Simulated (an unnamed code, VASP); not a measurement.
**Two plane-wave programs on TaN**

File INCAR:

```
SYSTEM = TaN
PREC = Accurate ; ENCUT = 520
EDIFF = 1E-6 ; ISMEAR = 0
SIGMA = 0.15 ; LREAL = .FALSE.
LASPH = .TRUE. ; NELM = 60
ALGO = Normal ; ISIF = 2
LWAVE = .FALSE. ; LCHARG = .FALSE.
GGA = PE ; NBANDS = 24
```

The input KPOINTS:

```
Automatic mesh
0
G
  15 15 8
  0 0 0
```

POSCAR

```
TaN
1.0
    3.1519469579      0.0000000000      0.0000000000
   -1.5759734790      3.1391160574      0.0000000000
    0.0000000000      0.0000000000      5.1872384312
Ta N
2 2
Direct
    0.3333333333      0.6666666667      0.0304880884
    0.6666666667      0.3333333333      0.5304880884
    0.3333333333      0.6666666667      0.3545119116
    0.6666666667      0.3333333333      0.8545119116
```

Input for the unnamed code:

```yaml
crystal:
  lattice:
    - [3.1519469579, 0.0, 0.0]
    - [-1.575973479, 3.1391160574, 0.0]
    - [0.0, 0.0, 5.1872384312]
  atoms:
    - { symbol: Ta, position: [0.3333333333, 0.6666666667, 0.0304880884] }
    - { symbol: Ta, position: [0.6666666667, 0.3333333333, 0.5304880884] }
    - { symbol: "N", position: [0.3333333333, 0.6666666667, 0.3545119116] }
    - { symbol: "N", position: [0.6666666667, 0.3333333333, 0.8545119116] }
basis:
  ecutwfc: 520.0
kpoints:
  mp_grid: { grid: [15, 15, 8] }
hamiltonian:
  xc: pbe
  pseudopotentials: { kind: paw, paw: { folder: soft_1 } }
scf:
  occupations: { method: gaussian, width: 0.15 }
output:
  forces: true
  stress: true
  eigenvalues: true
  write_density: true
  write_potential: true
  elf: true
  volumetric_format: npy
```

Change from the starting cell: strain +e along x and -e along y -0.0750, strain +e along z and -e/2 along x and y -0.1500.

Alike in both runs: task single point; functional PBE; k mesh 15 × 15 × 8; occupations gaussian, width 0.15 eV; no spin polarisation.

|  | VASP | unnamed code |
| --- | --- | --- |
| version | VASP 6.6.1 | unnamed code |
| potentials or method | VASP PAW PBE potentials, release 64 (Ta_pv, N) | scalar-relativistic, plane waves, PAW |
| plane-wave cutoff (eV) | 520 | 520 |
| valence electrons in the cell | 32 | 36 |

```tsv
	VASP	unnamed code	unnamed code less VASP
gap on the k mesh at the Fermi level (eV)	none	none	-
pressure (GPa)	42.5	40.7	-1.84
traceless stress, the component that is largest in VASP (GPa)	85.69	82.74	-2.949
rms of the force components (eV/Å)	5.888	5.662	-0.2258
```

Atom by atom the forces differ by 0.226 eV/Å (rms over components). A gap of «none» marks a metal or a gap that the smearing closes. Both programs put the cell under a high pressure, so it lies far from rest at this level. VASP's potentials hold 32 valence electrons a cell and the unnamed code's 36, so a difference there can come from the potentials and not from the codes.

Neither program's run includes spin-orbit coupling.

Run times:

- unnamed code: 58 s of wall time on 2 threads of an Arm Neoverse N1, started by `dft run input.yaml --threads 2 --pin off --max-ram 4096MiB --backend cpu --events-out ev --progress --plain --runs-dir out`.

Each run was timed once on a shared host, so it is rough. A run may also have computed things that aren't shown. The unnamed code was a development build.
